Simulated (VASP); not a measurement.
# Cs4N3 (P-43m) in VASP: single point with PBE

Aim: the single point of Cs4N3 with PBE.

Program: VASP 6.6.1. These are calculated values, not measurements. Logs are shortened: lines on timing, memory, paths and dates and some standing lists are left out, and cuts for length are marked.

**1. The cell of the first run**

The structure is cubic, space group P-43m (No. 215). The conventional cell has a = 6.361 Å, b = 6.361 Å, c = 6.361 Å, α = 90.00°, β = 90.00°, γ = 90.00°. Within 3.8 Å of Cs (site symmetry 3m) lie 3 N at 2.86 Å. N (site symmetry -42m) has 4 Cs at 2.86 Å within 3.8 Å.

The cell was generated, and may not be a known phase.

**2. Single point, PBE**

INCAR reads:

```
SYSTEM = Cs4N3
  PREC = Accurate
  ENCUT = 600
  EDIFF = 1E-6
  ISMEAR = 0
  SIGMA = 0.1
  LREAL = .FALSE.
  LASPH = .TRUE.
  NELM = 120
  ALGO = Normal
  ISIF = 2
  LWAVE = .FALSE.
  LCHARG = .FALSE.
  GGA = PE
  NBANDS = 34
  GGA_COMPAT = .FALSE.
```

KPOINTS reads:

```
Automatic mesh
0
G
  4 4 4
  0 0 0
```

POSCAR reads:

```
Cs4N3
1.0
    6.3610148800      0.0000000000      0.0000000000
    0.0000000000      6.3610148800      0.0000000000
    0.0000000000      0.0000000000      6.3610148800
Cs N
4 3
Direct
    0.7237776700      0.2762223300      0.2762223300
    0.2762223300      0.7237776700      0.2762223300
    0.2762223300      0.2762223300      0.7237776700
    0.7237776700      0.7237776700      0.7237776700
    0.0000000000      0.0000000000      0.5000000000
    0.5000000000      0.0000000000      0.0000000000
    0.0000000000      0.5000000000      0.0000000000
```

Potentials or basis: VASP PAW PBE potentials, release 64 (Cs_sv, N).

On the command line:

```
cat potpaw_PBE.64/Cs_sv/POTCAR potpaw_PBE.64/N/POTCAR > POTCAR
mpirun -np 1 vasp_std > vasp.out
```

OUTCAR:

```text
SYSTEM = Cs4N3
   PREC = Accurate
   ENCUT = 600
   EDIFF = 1E-6
   ISMEAR = 0
   LREAL = .FALSE.
   LASPH = .TRUE.
   NELM = 120
   ISIF = 2
   GGA = PE

 ion  position               nearest neighbor table
   1  0.724  0.276  0.276-
   2  0.276  0.724  0.276-
   3  0.276  0.276  0.724-
   4  0.724  0.724  0.724-
   5  0.000  0.000  0.500-
   6  0.500  0.000  0.000-
   7  0.000  0.500  0.000-

  LATTYP: Found a simple cubic cell.
 ALAT       =     6.3610148800

  Lattice vectors:

 A1 = (   6.3610148800,   0.0000000000,   0.0000000000)
 A2 = (   0.0000000000,   6.3610148800,   0.0000000000)
 A3 = (   0.0000000000,   0.0000000000,   6.3610148800)

Analysis of symmetry for initial positions (statically):
=====================================================================
 Subroutine PRICEL returns:
 Original cell was already a primitive cell.

 Routine SETGRP: Setting up the symmetry group for a
 simple cubic supercell.

 Subroutine GETGRP returns: Found 24 space group operations
 (whereof 24 operations were pure point group operations)
 out of a pool of 48 trial point group operations.

The static configuration has the point symmetry T_d .

Analysis of symmetry for dynamics (positions and initial velocities):
=====================================================================
 Subroutine PRICEL returns:
 Original cell was already a primitive cell.

 Routine SETGRP: Setting up the symmetry group for a
 simple cubic supercell.

 Subroutine GETGRP returns: Found 24 space group operations
 (whereof 24 operations were pure point group operations)
 out of a pool of 48 trial point group operations.

The dynamic configuration has the point symmetry T_d .

 Subroutine INISYM returns: Found 24 space group operations
 (whereof 24 operations are pure point group operations),
 and found     1 'primitive' translations

----------------------------------------------------------------------------------------

                                     Primitive cell
[... 81 lines left out ...]
   LNONCOLLINEAR =      F non collinear calculations
   LSORBIT =      F    spin-orbit coupling
   LASPH  =      T    aspherical Exc in radial PAW
   ENCUT  =  600.0 eV  44.10 Ry    6.64 a.u.  12.70 12.70 12.70*2*pi/ulx,y,z
   NELM   =    120;   NELMIN=  2; NELMDL= -5     # of ELM steps
   EDIFF  = 0.1E-05   stopping-criterion for ELM
   LREAL  =      F    real-space projection
   EDIFFG = 0.1E-04   stopping-criterion for IOM
   NSW    =      0    number of steps for IOM
   IBRION =     -1    ionic relax: 0-MD 1-quasi-New 2-CG
   NFREE  =      0    steps in history (QN), initial steepest desc. (CG)
   ISIF   =      2    stress and relaxation
   ISYM   =      2    0-nonsym 1-usesym 2-fastsym
   POTIM  = 0.5000    time-step for ionic-motion
   TEBEG  =    0.0;   TEEND  =   0.0 temperature during run
   PSTRESS=    0.0 pullay stress
   NELECT =      51.0000    total number of electrons
   NUPDOWN=      -1.0000    fix difference up-down
   EMIN   =  10.00;   EMAX   =-10.00  energy-range for DOS
   EFERMI =   0.00;   METHOD = LEGACY
   ISMEAR =     0;   SIGMA  =   0.10  broadening in eV -4-tet -1-fermi 0-gaus
   EFERMI_NEDOS =   21; number of points for ismear=-14 and -15
   IALGO  =     38    algorithm
   IMIX   =      4    mixing-type and parameters
     AMIX     =   0.40;   BMIX     =  1.00
     AMIX_MAG =   1.60;   BMIX_MAG =  1.00
  volume/ion in A,a.u.               =      36.77       248.13
  Fermi-wavevector in a.u.,A,eV,Ry     =   0.954418  1.803588 12.393725  0.910913
  Thomas-Fermi vector in A             =   2.083162
   LORBIT       =      0    0 simple, 1 ext, 2 COOP (PROOUT), +10 PAW based schemes
   GGA     = PE    functional components
   LHFCALC =     F    Hartree Fock is set to
   AEXX    =    0.0000 exact exchange contribution
   IVDW    =     0    specifies the selected vdW correction
   LEPSILON=     F    determine dielectric tensor
   LRPA    =     F    only Hartree local field effects (RPA)
 non-spin polarized calculation
 Gauss-broadening in eV      SIGMA  =   0.10
  energy-cutoff  :      600.00
  volume of cell :      257.38
 maximum number of plane-waves:      8642
 NGX is ok and might be reduce to    54

 number of electron      50.9999996 magnetization

 Free energy of the ion-electron system (eV)
  ---------------------------------------------------
  ext. energy  EPLUGINS =         0.00000000
  ---------------------------------------------------
  free energy    TOTEN  =       -18.07624231 eV

  energy without entropy =      -17.91335564  energy(sigma->0) =      -17.99479897

 E-fermi :   0.4643     XC(G=0):  -7.5279

 val. band max:        0.4602559029   @ k =   0.5000   0.5000   0.2500
 cond. band min:       0.4926133561   @ k =   0.5000   0.2500   0.0000
 fundamental gap:      0.0323574532
 Fermi energy:         0.4642725549

 k-point     1 :       0.0000    0.0000    0.0000
  band No.  band energies     occupation
      1     -20.7910      2.00000
      2     -20.6077      2.00000
      3     -20.6077      2.00000
      4     -20.6077      2.00000
      5     -11.2324      2.00000
      6     -11.2324      2.00000
[... 359 lines left out ...]
     33       5.6165      0.00000
     34       5.6165      0.00000

------------------------ aborting loop because EDIFF is reached ----------------------------------------

  FORCE on cell =-STRESS in cart. coord.  units (eV):
  Direction    XX          YY          ZZ          XY          YZ          ZX
  --------------------------------------------------------------------------------------
  -------------------------------------------------------------------------------------
  Total        0.5737630      0.5737630      0.5737630      0.0000000      0.0000000     -0.0000000
  in kB        3.5716088      3.5716088      3.5716088      0.0000000      0.0000000     -0.0000000
  external PRESSURE =       3.5716088 kB  Pullay stress =       0.0000000 kB

 VOLUME and BASIS-vectors are now :
 -----------------------------------------------------------------------------
  energy-cutoff  :      600.00
  volume of cell :      257.38
      direct lattice vectors                 reciprocal lattice vectors
     6.361014880  0.000000000  0.000000000     0.157207618  0.000000000  0.000000000
     0.000000000  6.361014880  0.000000000     0.000000000  0.157207618  0.000000000
     0.000000000  0.000000000  6.361014880     0.000000000  0.000000000  0.157207618

 POSITION                                       TOTAL-FORCE (eV/Angst)
 -----------------------------------------------------------------------------------
      4.60396      1.75705      1.75705         0.294707     -0.294707     -0.294707
      1.75705      4.60396      1.75705        -0.294707      0.294707     -0.294707
      1.75705      1.75705      4.60396        -0.294707     -0.294707      0.294707
      4.60396      4.60396      4.60396         0.294707      0.294707      0.294707
      0.00000      0.00000      3.18051        -0.000000     -0.000000     -0.000000
      3.18051      0.00000      0.00000         0.000000      0.000000     -0.000000
      0.00000      3.18051      0.00000         0.000000      0.000000     -0.000000
 -----------------------------------------------------------------------------------
    total drift:                                0.000000      0.000000      0.000000

  FREE ENERGIE OF THE ION-ELECTRON SYSTEM (eV)
  ---------------------------------------------------
  free  energy   TOTEN  =       -18.0762423073 eV

  energy  without entropy=      -17.9133556366  energy(sigma->0) =      -17.99479897
```

stdout:

```text
POSCAR found type information on POSCAR CsN
 POSCAR found :  2 types and       7 ions
 scaLAPACK will be used
 LDA part: xc-table for (Slater+PW92), standard interpolation
 POSCAR, INCAR and KPOINTS ok, starting setup
 FFT: planning ... GRIDC
 FFT: planning ... GRID_SOFT
 FFT: planning ... GRID
 WAVECAR not read
 entering main loop
```

Run time: 4.1 min. Hardware: 1 thread of Intel Xeon (Emerald Rapids), shared host; peak memory 0.43 GiB.

Results:

```yaml
Free_energy: -18.0762 eV
Pressure: 0.4 GPa
Largest_force: 0.510 eV/Å
Band_gap_on_the_k_mesh: zero (an odd number of electrons rules out a gap without spin polarisation)
```

Forces in eV/Å, atoms in the order of the input:
```
Cs   0.295 -0.295 -0.295
Cs  -0.295  0.295 -0.295
Cs  -0.295 -0.295  0.295
Cs   0.295  0.295  0.295
N    0.000  0.000  0.000
N    0.000  0.000  0.000
N    0.000  0.000  0.000
```

Levels at points of the mesh, in eV from the Fermi level:
```csv
k point,band 23,band 24,band 25,band 26,band 27,band 28
"(0.00, 0.00, 0.00)",-0.13,-0.13,-0.13,0.30,0.30,0.30
"(0.50, 0.00, 0.00)",-0.14,-0.13,-0.13,0.06,0.06,0.19
"(0.50, 0.50, 0.00)",-0.12,-0.08,-0.06,-0.06,-0.04,0.03
"(0.50, 0.50, 0.50)",-0.11,-0.06,-0.06,-0.06,-0.06,-0.06
```

Caveat: spin-orbit coupling is left out, which moves the levels of the heavy elements; an odd number of electrons without spin polarisation forces a metal; a magnetic or distorted state may lie lower.

The gap in the log of VASP goes by the Fermi energy; the results here count the filled bands.